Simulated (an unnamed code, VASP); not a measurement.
## One calculation of Al, two programs

Contents of INCAR:

```
SYSTEM = Al
PREC     = Accurate       ! precision mode
ENCUT    = 500            ! plane-wave cutoff, eV
EDIFF    = 1E-7           ! SCF threshold, eV
ISMEAR   = -1             ! smearing method
SIGMA    = 0.1            ! smearing width, eV
LREAL    = .FALSE.        ! projectors in reciprocal space
LASPH    = .TRUE.         ! aspherical terms in the spheres
NELM     = 120            ! most SCF steps
ALGO     = Normal         ! electronic algorithm
ISIF     = 3              ! what is computed and relaxed
LWAVE    = .FALSE.        ! write WAVECAR
LCHARG   = .FALSE.        ! write CHGCAR
GGA      = PE             ! functional
IBRION   = 2              ! ionic algorithm
NSW      = 80             ! ionic steps
EDIFFG   = -0.01          ! ionic threshold
GGA_COMPAT= .FALSE.      
NELMIN   = 4
```

KPOINTS

```
regular mesh
0
G
  10 10 10
  0 0 0
```

File POSCAR:

```
Al
1.0
    0.0000000000      1.9455986143      1.8880974853
    1.9455986143      0.0000000000      1.8880974853
    1.9455986143      1.9455986143      0.0000000000
Al
1
Direct
    0.0000000000      0.0000000000      0.0000000000
```

Input for the unnamed code:

```yaml
crystal:
  lattice:
    - [0.0, 1.9455986143, 1.8880974853]
    - [1.9455986143, 0.0, 1.8880974853]
    - [1.9455986143, 1.9455986143, 0.0]
  atoms:
    - { symbol: Al, position: [0.0, 0.0, 0.0] }
kpoints:
  mp_grid: { grid: [10, 10, 10], shift: [0, 0, 0] }
hamiltonian:
  xc: pbe
  dispersion: none
  pseudopotentials: { kind: paw }
magnetization:
  spin_polarized: false
scf:
  occupations: { method: fermi_dirac, width: "0.1 eV" }
relax:
  cell: {}
```

Alike in both runs: task relaxation of cell and atoms; functional PBE; k mesh 10 × 10 × 10; no spin polarisation.

|  | VASP | unnamed code |
| --- | --- | --- |
| version | VASP 6.6.1 | unnamed-code development build |
| potentials or method | VASP PAW PBE potentials, release 64 (Al) | PAW hard, scalar-relativistic |
| plane-wave cutoff (eV) | 500 | 900 |
| occupations | fermi-dirac, width 0.1 eV | fermi-dirac |

```tsv
	VASP	unnamed code	unnamed code less VASP
relaxed volume (Å³/atom)	16.55	16.57	+0.023
relaxed cell length with the largest relative difference (Å)	2.923	2.925	+0.0018
```

The unnamed code's warnings: cutoff auto derived.

Noted on VASP's run: the volume moved by over 15 %.
